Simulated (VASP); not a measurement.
# Ga3O4 (Cmmm) in VASP: single point with PBE

Aim: the single point of Ga3O4 with PBE.

Everything below comes from runs of VASP 6.6.1. Logs are shortened: lines on timing, memory, paths and dates and some standing lists are left out, and cuts for length are marked.

## Step 1: The cell of the first run

The structure is orthorhombic, space group Cmmm (No. 65). The conventional cell has a = 6.359 Å, b = 8.272 Å, c = 3.074 Å, α = 90.00°, β = 90.00°, γ = 90.00°. Within 2.8 Å of Ga (site symmetry 2/m) lie 6 O at 2.08 to 2.21 Å. Within 2.6 Å of Ga (site symmetry mmm) lie 6 O at 1.99 to 2.04 Å. O (site symmetry 2mm) has 4 Ga at 2.04 to 2.08 Å and 1 O at 2.68 Å within 2.7 Å. O (site symmetry m2m) has 5 Ga at 1.99 to 2.21 Å within 2.6 Å.

The cell was generated, and may not be a known phase.

## Step 2: Single point, PBE

File INCAR:

```
SYSTEM = Ga3O4
ALGO = Normal
EDIFF = 1E-6
ENCUT = 600
GGA = PE
GGA_COMPAT = .FALSE.
ISIF = 2
ISMEAR = 0
LASPH = .TRUE.
LCHARG = .TRUE.
LELF = .TRUE.
LREAL = .FALSE.
LVHAR = .TRUE.
LWAVE = .FALSE.
NBANDS = 40
NELM = 120
PREC = Accurate
SIGMA = 0.2
```

File KPOINTS:

```
k-points
0
G
  3 3 5
  0 0 0
```

File POSCAR:

```
Ga3O4
1.0
    3.1794682517     -4.1358965479      0.0000000000
    3.1794682517      4.1358965479      0.0000000000
    0.0000000000      0.0000000000      3.0744831007
Ga O
3 4
Direct
    0.5000000000      0.0000000000      0.5000000000
    0.0000000000      0.5000000000      0.5000000000
    0.0000000000      0.0000000000      0.0000000000
    0.7894113314      0.7894113314      0.5000000000
    0.2105886686      0.2105886686      0.5000000000
    0.2402729542      0.7597270458      0.0000000000
    0.7597270458      0.2402729542      0.0000000000
```

Potentials or basis: VASP PAW PBE potentials, release 64 (Ga_d, O).

Command:

```
> cat potpaw_PBE.64/Ga_d/POTCAR potpaw_PBE.64/O/POTCAR > POTCAR
> mpirun -np 1 vasp_std > vasp.out
```

OUTCAR:

```text
SYSTEM = Ga3O4
   EDIFF = 1E-6
   ENCUT = 600
   GGA = PE
   ISIF = 2
   ISMEAR = 0
   LASPH = .TRUE.
   LREAL = .FALSE.
   NELM = 120
   PREC = Accurate

 ion  position               nearest neighbor table
   1  0.500  0.000  0.500-   4 2.08   5 2.08   6 2.21   7 2.21   6 2.21   7 2.21
   2  0.000  0.500  0.500-   4 2.08   5 2.08   6 2.21   7 2.21   6 2.21   7 2.21
   3  0.000  0.000  0.000-   6 1.99   7 1.99   4 2.04   5 2.04   4 2.04   5 2.04
   4  0.789  0.789  0.500-   3 2.04   3 2.04   1 2.08   2 2.08
   5  0.211  0.211  0.500-   3 2.04   3 2.04   1 2.08   2 2.08
   6  0.240  0.760  0.000-   3 1.99   2 2.21   1 2.21   1 2.21   2 2.21
   7  0.760  0.240  0.000-   3 1.99   2 2.21   1 2.21   1 2.21   2 2.21

  LATTYP: Found a base centered orthorhombic cell.
 ALAT       =     6.3589365034
 B/A-ratio  =     1.3008139162
 C/A-ratio  =     0.4834901401

  Lattice vectors:

 A1 = (   3.1794682517,  -4.1358965479,   0.0000000000)
 A2 = (   3.1794682517,   4.1358965479,   0.0000000000)
 A3 = (   0.0000000000,   0.0000000000,   3.0744831007)

Analysis of symmetry for initial positions (statically):
=====================================================================
 Subroutine PRICEL returns:
 Original cell was already a primitive cell.

 Routine SETGRP: Setting up the symmetry group for a
 base centered orthorhombic supercell.

 Subroutine GETGRP returns: Found  8 space group operations
 (whereof  8 operations were pure point group operations)
 out of a pool of  8 trial point group operations.

The static configuration has the point symmetry D_2h.

Analysis of symmetry for dynamics (positions and initial velocities):
=====================================================================
 Subroutine PRICEL returns:
 Original cell was already a primitive cell.

 Routine SETGRP: Setting up the symmetry group for a
 base centered orthorhombic supercell.

 Subroutine GETGRP returns: Found  8 space group operations
 (whereof  8 operations were pure point group operations)
 out of a pool of  8 trial point group operations.

The dynamic configuration has the point symmetry D_2h.

 Subroutine INISYM returns: Found  8 space group operations
 (whereof  8 operations are pure point group operations),
 and found     1 'primitive' translations

----------------------------------------------------------------------------------------

                                     Primitive cell

  volume of cell :      80.8586

  direct lattice vectors                    reciprocal lattice vectors
     3.179468252 -4.135896548  0.000000000     0.157259001 -0.120892772  0.000000000
     3.179468252  4.135896548  0.000000000     0.157259001  0.120892772  0.000000000
     0.000000000  0.000000000  3.074483101     0.000000000  0.000000000  0.325257927

  length of vectors
     5.216767066  5.216767066  3.074483101     0.198356890  0.198356890  0.325257927

  position of ions in fractional coordinates (direct lattice)
     0.500000000  0.000000000  0.500000000
     0.000000000  0.500000000  0.500000000
     0.000000000  0.000000000  0.000000000
     0.789411331  0.789411331  0.500000000
     0.210588669  0.210588669  0.500000000
     0.240272954  0.759727046  0.000000000
     0.759727046  0.240272954  0.000000000

  ion indices of the primitive-cell ions
   primitive index   ion index
                 1           1
                 2           2
                 3           3
                 4           4
                 5           5
                 6           6
                 7           7

----------------------------------------------------------------------------------------

 KPOINTS: k-points

Automatic generation of k-mesh.
 Grid dimensions read from file:
 generate k-points for:    3    3    5

 Generating k-lattice:

  Cartesian coordinates                     Fractional coordinates (reciprocal lattice)
     0.052419667 -0.040297591  0.000000000     0.333333333  0.000000000  0.000000000
     0.052419667  0.040297591  0.000000000     0.000000000  0.333333333  0.000000000
     0.000000000  0.000000000  0.065051585     0.000000000  0.000000000  0.200000000

  Length of vectors
     0.066118963  0.066118963  0.065051585

  Shift w.r.t. Gamma in fractional coordinates (k-lattice)
     0.000000000  0.000000000  0.000000000

 Subroutine IBZKPT returns following result:
 ===========================================

 Found     12 irreducible k-points:

 Following reciprocal coordinates:
            Coordinates               Weight
  0.000000  0.000000  0.000000      1.000000
  0.333333  0.000000  0.000000      4.000000
  0.333333  0.333333  0.000000      2.000000
 -0.333333  0.333333  0.000000      2.000000
  0.000000  0.000000  0.200000      2.000000
  0.333333  0.000000  0.200000      8.000000
  0.333333  0.333333  0.200000      4.000000
 -0.333333  0.333333  0.200000      4.000000
  0.000000  0.000000  0.400000      2.000000
  0.333333  0.000000  0.400000      8.000000
  0.333333  0.333333  0.400000      4.000000
 -0.333333  0.333333  0.400000      4.000000
   k-points           NKPTS =     12   k-points in BZ     NKDIM =     12   number of bands    NBANDS=     40
   number of dos      NEDOS =    301   number of ions     NIONS =      7
   total plane-waves  NPLWV =  49392
   dimension x,y,z NGX =    42 NGY =   42 NGZ =   28
   dimension x,y,z NGXF=    84 NGYF=   84 NGZF=   56
   ions per type =               3   4
   NGX,Y,Z   is equivalent  to a cutoff of  13.38, 13.38, 15.14 a.u.
   NGXF,Y,Z  is equivalent  to a cutoff of  26.77, 26.77, 30.28 a.u.
 SYSTEM =  Ga3O4
   PREC   = accura    normal or accurate (medium, high low for compatibility)
   ISTART =      0    job   : 0-new  1-cont  2-samecut
   ICHARG =      2    charge: 1-file 2-atom 10-const
   ISPIN  =      1    spin polarized calculation?
   LNONCOLLINEAR =      F non collinear calculations
   LSORBIT =      F    spin-orbit coupling
   LASPH  =      T    aspherical Exc in radial PAW
   ENCUT  =  600.0 eV  44.10 Ry    6.64 a.u.  10.42 10.42  6.14*2*pi/ulx,y,z
   NELM   =    120;   NELMIN=  2; NELMDL= -5     # of ELM steps
   EDIFF  = 0.1E-05   stopping-criterion for ELM
   LREAL  =      F    real-space projection
   EDIFFG = 0.1E-04   stopping-criterion for IOM
   NSW    =      0    number of steps for IOM
   IBRION =     -1    ionic relax: 0-MD 1-quasi-New 2-CG
   NFREE  =      0    steps in history (QN), initial steepest desc. (CG)
   ISIF   =      2    stress and relaxation
   ISYM   =      2    0-nonsym 1-usesym 2-fastsym
   POTIM  = 0.5000    time-step for ionic-motion
   TEBEG  =    0.0;   TEEND  =   0.0 temperature during run
   PSTRESS=    0.0 pullay stress
   NELECT =      63.0000    total number of electrons
   NUPDOWN=      -1.0000    fix difference up-down
   EMIN   =  10.00;   EMAX   =-10.00  energy-range for DOS
   EFERMI =   0.00;   METHOD = LEGACY
   ISMEAR =     0;   SIGMA  =   0.20  broadening in eV -4-tet -1-fermi 0-gaus
   EFERMI_NEDOS =   21; number of points for ismear=-14 and -15
   IALGO  =     38    algorithm
   IMIX   =      4    mixing-type and parameters
     AMIX     =   0.40;   BMIX     =  1.00
     AMIX_MAG =   1.60;   BMIX_MAG =  1.00
  volume/ion in A,a.u.               =      11.55        77.95
  Fermi-wavevector in a.u.,A,eV,Ry     =   1.506421  2.846722 30.875744  2.269303
  Thomas-Fermi vector in A             =   2.617140
   LORBIT       =      0    0 simple, 1 ext, 2 COOP (PROOUT), +10 PAW based schemes
   GGA     = PE    functional components
   LHFCALC =     F    Hartree Fock is set to
   AEXX    =    0.0000 exact exchange contribution
   IVDW    =     0    specifies the selected vdW correction
   LEPSILON=     F    determine dielectric tensor
   LRPA    =     F    only Hartree local field effects (RPA)
 non-spin polarized calculation
 Gauss-broadening in eV      SIGMA  =   0.20
  energy-cutoff  :      600.00
  volume of cell :       80.86
 maximum number of plane-waves:      2724
 NGX is ok and might be reduce to    42

 number of electron      63.0000030 magnetization

 Free energy of the ion-electron system (eV)
  ---------------------------------------------------
  ext. energy  EPLUGINS =         0.00000000
  ---------------------------------------------------
  free energy    TOTEN  =       -38.64553658 eV

  energy without entropy =      -38.62142837  energy(sigma->0) =      -38.63348247

 E-fermi :   6.2186     XC(G=0): -11.1960

 val. band max:        6.1722656181   @ k =   0.3333   0.0000   0.2000
 cond. band min:       6.3855993288   @ k =  -0.3333   0.3333   0.2000
 fundamental gap:      0.2133337107
 Fermi energy:         6.2186233230

 k-point     1 :       0.0000    0.0000    0.0000
  band No.  band energies     occupation
      1     -15.2601      2.00000
      2     -13.8707      2.00000
      3     -13.8005      2.00000
      4     -13.4041      2.00000
      5      -9.8081      2.00000
      6      -9.7792      2.00000
[... 32 lines left out ...]
     39      14.6105      0.00000
     40      14.7280      0.00000

 k-point     2 :       0.3333    0.0000    0.0000
  band No.  band energies     occupation
      1     -15.0580      2.00000
      2     -14.1103      2.00000
      3     -13.7663      2.00000
      4     -13.5038      2.00000
      5      -9.7603      2.00000
      6      -9.7579      2.00000
[... 32 lines left out ...]
     39      14.2360      0.00000
     40      14.7462      0.00000

 k-point     3 :       0.3333    0.3333    0.0000
  band No.  band energies     occupation
      1     -14.8285      2.00000
      2     -14.3019      2.00000
      3     -13.7562      2.00000
      4     -13.6129      2.00000
      5      -9.7688      2.00000
      6      -9.7415      2.00000
[... 337 lines left out ...]
  band No.  band energies     occupation
      1     -14.1591      2.00000
      2     -13.8461      2.00000
      3     -13.7679      2.00000
      4     -13.6119      2.00000
      5      -9.7483      2.00000
      6      -9.7306      2.00000
[... 32 lines left out ...]
     39      13.4497      0.00000
     40      14.4553      0.00000

 k-point    12 :      -0.3333    0.3333    0.4000
  band No.  band energies     occupation
      1     -14.1526      2.00000
      2     -13.8555      2.00000
      3     -13.6994      2.00000
      4     -13.6878      2.00000
      5      -9.7859      2.00000
      6      -9.7415      2.00000
[... 32 lines left out ...]
     39      13.3751      0.00000
     40      14.1869      0.00000

------------------------ aborting loop because EDIFF is reached ----------------------------------------

  FORCE on cell =-STRESS in cart. coord.  units (eV):
  Direction    XX          YY          ZZ          XY          YZ          ZX
  --------------------------------------------------------------------------------------
  -------------------------------------------------------------------------------------
  Total       -0.1231567     -0.0106912     -0.0667905      0.0000000      0.0000000      0.0000000
  in kB       -2.4402950     -0.2118421     -1.3234235      0.0000000      0.0000000      0.0000000
  external PRESSURE =      -1.3251868 kB  Pullay stress =       0.0000000 kB

 VOLUME and BASIS-vectors are now :
 -----------------------------------------------------------------------------
  energy-cutoff  :      600.00
  volume of cell :       80.86
      direct lattice vectors                 reciprocal lattice vectors
     3.179468252 -4.135896548  0.000000000     0.157259001 -0.120892772  0.000000000
     3.179468252  4.135896548  0.000000000     0.157259001  0.120892772  0.000000000
     0.000000000  0.000000000  3.074483101     0.000000000  0.000000000  0.325257927

 POSITION                                       TOTAL-FORCE (eV/Angst)
 -----------------------------------------------------------------------------------
      1.58973     -2.06795      1.53724         0.000000     -0.000000     -0.000000
      1.58973      2.06795      1.53724         0.000000     -0.000000     -0.000000
      0.00000      0.00000      0.00000         0.000000     -0.000000     -0.000000
      5.01982      0.00000      1.53724        -0.018334     -0.000000      0.000000
      1.33912      0.00000      1.53724         0.018334     -0.000000     -0.000000
      3.17947      2.14841      0.00000         0.000000     -0.029275      0.000000
      3.17947     -2.14841      0.00000         0.000000      0.029275     -0.000000
 -----------------------------------------------------------------------------------
    total drift:                               -0.000000     -0.000000     -0.000000

  FREE ENERGIE OF THE ION-ELECTRON SYSTEM (eV)
  ---------------------------------------------------
  free  energy   TOTEN  =       -38.6455365822 eV

  energy  without entropy=      -38.6214283665  energy(sigma->0) =      -38.63348247
```

It took 69 s on 1 thread of Intel Xeon (Emerald Rapids), shared host; peak memory 0.22 GiB.

What came out:

```
Free energy            : -38.6455 eV
Pressure               : -0.1 GPa
Largest force          : 0.029 eV/Å
Band gap on the k mesh : zero (an odd number of electrons rules out a gap without spin polarisation)
```

Forces in eV/Å, atoms in the order of the input:
```
Ga   0.000  0.000  0.000
Ga   0.000  0.000  0.000
Ga   0.000  0.000  0.000
O   -0.018  0.000  0.000
O    0.018  0.000  0.000
O    0.000 -0.029  0.000
O    0.000  0.029  0.000
```

Stress tensor (GPa, compression positive):
```
-0.24  0.00  0.00
 0.00 -0.02  0.00
 0.00  0.00 -0.13
```

Caveat: the k points lie up to 0.42 Å⁻¹ apart, too coarse for converged energies and pressures of a metal; an odd number of electrons without spin polarisation forces a metal; a magnetic or distorted state may lie lower.

The gap in the log of VASP goes by the Fermi energy; the results here count the filled bands.